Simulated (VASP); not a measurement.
A run of VASP 6.6.1 is set up as follows.

INCAR

```
SYSTEM = SiC
PREC = Accurate
ENCUT = 600
EDIFF = 1E-7
ISMEAR = 0
SIGMA = 0.01
LREAL = .FALSE.
LASPH = .TRUE.
NELM = 120
ALGO = Normal
ISIF = 3
LWAVE = .FALSE.
LCHARG = .FALSE.
IBRION = 2
NSW = 80
EDIFFG = -0.001
PSTRESS = 180.0
GGA_COMPAT = .FALSE.
NELMIN = 4
```

The input KPOINTS:

```
regular mesh
0
G
  12 12 12
  0 0 0
```

Contents of POSCAR:

```
SiC
1.0
    0.0000000000      2.1437760222      2.1437760222
    2.1437760222      0.0000000000      2.1437760222
    2.1437760222      2.1437760222      0.0000000000
Si C
1 1
Direct
    0.0000000000      0.0000000000      0.0000000000
    0.7500000000      0.7500000000      0.7500000000
```

Potentials or basis: VASP PAW LDA potentials, release 64 (Si, C).

Launch:

```sh
$ cat potpaw_LDA.64/Si/POTCAR potpaw_LDA.64/C/POTCAR > POTCAR
$ mpirun -np 1 vasp_std > vasp.out
```

Problem. Predict the relaxed volume.

Solution. 9.48 Å³/atom.

Problem. Predict the space group after relaxing (to 0.1 Å).

Solution. F-43m (No. 216).

Problem. Estimate the relaxed cell.

Solution. a = 2.993 Å, b = 2.993 Å, c = 2.993 Å, α = 60.00°, β = 60.00°, γ = 60.00°.

Step by step:
```csv
step,energy change (eV),largest force (eV/Å),pressure (GPa),volume (Å³)
1,0.0000,0.0000,7.26,19.70
2,0.2396,0.0000,37.02,17.88
3,0.0574,0.0000,17.82,18.96
4,0.0590,0.0000,18.05,18.95
5,0.0583,0.0000,17.94,18.95
6,0.0587,0.0000,18.00,18.95
```

Caveat: the cell is relaxed towards a set pressure, so the run minimises the enthalpy, not the energy. Zero-point motion and thermal expansion aren't in these numbers.

Cost: the LDA cell relaxation behind this (2 atoms in its input) took 23 s of wall time on one MPI rank of Intel Xeon 8481C. The host was shared with other jobs.
